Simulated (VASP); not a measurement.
# TaN: single point with PBE+U

The system is TaN.

```
Ta N
1.0
     0.00000    2.17900    2.17900
     2.17900    0.00000    2.17900
     4.35800    4.35800    0.00000
Ta N
2 2
Direct
  0.50000 0.50000 0.25000
  0.50000 0.50000 0.75000
  0.00000 0.00000 0.00000
  0.00000 0.00000 0.50000
```

```json
{
  "Program": "VASP 6.6.1",
  "Task": "single point",
  "Functional": "PBE",
  "Potentials or basis": "VASP PAW PBE potentials, release 64 (Ta_sv_GW, N)",
  "Cutoff": "700 eV",
  "k mesh": "7 × 7 × 7",
  "Occupations": "gaussian, width 0.05 eV",
  "Spin": "collinear spin",
  "Starting moments": "[-0.06, -0.06, -0.03, -0.03] μB",
  "Hubbard terms": "Ta d U = 6.0 eV",
  "Dipole correction": "no",
  "Further INCAR settings": "ALGO = Normal; EDIFF = 1e-06; NBANDS = 30"
}
```

```yaml
Pressure: 35.0 GPa
Band_gap_on_the_k_mesh: zero (filled and empty bands overlap)
Net_moment: 0.00 μB per cell
Valence_electrons_inside_the_program's_atomic_spheres: Ta 11.47; N 3.81
```

Stress tensor (GPa, compression positive):
```
35.04 -0.20  0.20
-0.20 35.04  0.20
 0.20  0.20 35.04
```

Levels at points of the mesh, in eV from the Fermi level:
Spin up:
| k point | band 15 | band 16 | band 17 | band 18 | band 19 | band 20 | band 21 | band 22 |
| --- | --- | --- | --- | --- | --- | --- | --- | --- |
| (0.00, 0.00, 0.00) | -4.39 | -4.39 | -2.14 | -2.14 | -2.13 | 0.57 | 0.57 | 1.02 |
Spin down:
```csv
k point,band 15,band 16,band 17,band 18,band 19,band 20,band 21,band 22
"(0.00, 0.00, 0.00)",-4.39,-4.39,-2.14,-2.14,-2.13,0.57,0.57,1.02
```

Eigenvalues of the final occupation matrices:
```csv
site,spin,trace,eigenvalues
site 1 d,1,1.12,0.18 0.18 0.25 0.25 0.25
site 1 d,2,1.12,0.18 0.18 0.25 0.25 0.25
site 2 d,1,1.12,0.18 0.18 0.25 0.25 0.25
site 2 d,2,1.12,0.18 0.18 0.25 0.25 0.25
```

Wall time 6.2 min on 1 thread of Intel(R) Xeon(R) Platinum 8259CL CPU @ 2.50GHz (Skylake/Cascade Lake) (shared host), peak memory 0.31 GiB.

Caveat: the cell stands under pressure; spin-orbit coupling is left out, which moves the levels of the heavy elements.
